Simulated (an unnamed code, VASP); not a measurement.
## NaCl: VASP beside the unnamed code

INCAR

```
SYSTEM = NaCl
PREC = Accurate
ENCUT = 1130
EDIFF = 1E-6
ISMEAR = 0
SIGMA = 0.1
LREAL = .FALSE.
LASPH = .TRUE.
NELM = 200
ALGO = Normal
ISIF = 2
LWAVE = .FALSE.
LCHARG = .FALSE.
LDAU = .TRUE.
LDAUTYPE = 2
LDAUL = -1 1
LDAUU = 0 8.9
LDAUJ = 0 0
LDAUPRINT = 1
GGA = PS
NBANDS = 15
GGA_COMPAT = .FALSE.
```

KPOINTS

```
Automatic mesh
0
G
  4 4 4
  0 0 0
```

File POSCAR:

```
NaCl
1.0
    3.5021900000      0.0000000000      0.0000000000
    0.0000000000      3.5021900000      0.0000000000
    0.0000000000      0.0000000000      3.5021900000
Na Cl
1 1
Direct
    0.0000000000      0.0000000000      0.0000000000
    0.5000000000      0.5000000000      0.5000000000
```

Input for the unnamed code:

```yaml
crystal:
  lattice:
    - [3.50219, 0.0, 0.0]
    - [0.0, 3.50219, 0.0]
    - [0.0, 0.0, 3.50219]
  atoms:
    - { symbol: Na, position: [0.0, 0.0, 0.0] }
    - { symbol: Cl, position: [0.5, 0.5, 0.5] }
basis:
  ecutwfc: 420
kpoints:
  mp_grid: { grid: [4, 4, 4] }
hamiltonian:
  xc: pbesol
  hubbard:
    sites: [{ species: Cl, l: p, u_eff: 8.9 }]
    projectors: ortho-atomic
scf:
  occupations: { method: gaussian, width: 0.1 }
  max_iter: 20
output:
  forces: true
  stress: true
  eigenvalues: true
```

Alike in both runs: task single point; functional PBEsol; k mesh 4 × 4 × 4; occupations gaussian, width 0.1 eV; no spin polarisation; Hubbard terms Cl p U = 8.9 eV.

|  | VASP | unnamed code |
| --- | --- | --- |
| version | VASP 6.6.1 | unnamed code |
| potentials or method | VASP PAW PBE potentials, release 64 (Na_sv, Cl) | scalar-relativistic, plane waves, PAW |
| plane-wave cutoff (eV) | 1130 | 420 |
| valence electrons in the cell | 16 | 16 |

VASP gave:

```
gap on the k mesh at the Fermi level (eV) : 4.38
least direct gap on the mesh (eV)         : 4.84
pressure (GPa)                            : -2.1
```

Task: What did the unnamed code give for the same quantities?

Result: gap on the k mesh at the Fermi level (eV): 7.68; least direct gap on the mesh (eV): 8.19; pressure (GPa): -1.1.

VASP's potentials were made for PBE, not for PBEsol. The programs project onto different local orbitals, so the same U acts differently, and such runs can settle in different states.

The k mesh is coarse, so the values compare programs but aren't converged.

Run times:

|  | VASP | unnamed code |
| --- | --- | --- |
| wall time | not given | 2.6 s |
| run on | 1 core | 1 thread |
| processor | Intel Xeon Platinum 8375C (Ice Lake) | not recorded |
| launch command | `mpirun -np 1 vasp_std > vasp.out` | `dft run input.yaml --threads 1 --pin off --max-ram 1331MiB --backend cpu --events-out ev --progress --plain --runs-dir out` |

Each run was timed once on a shared host, so it is rough. A run may also have computed things that aren't shown. The unnamed code was a development build. These times show the scale of the cost.
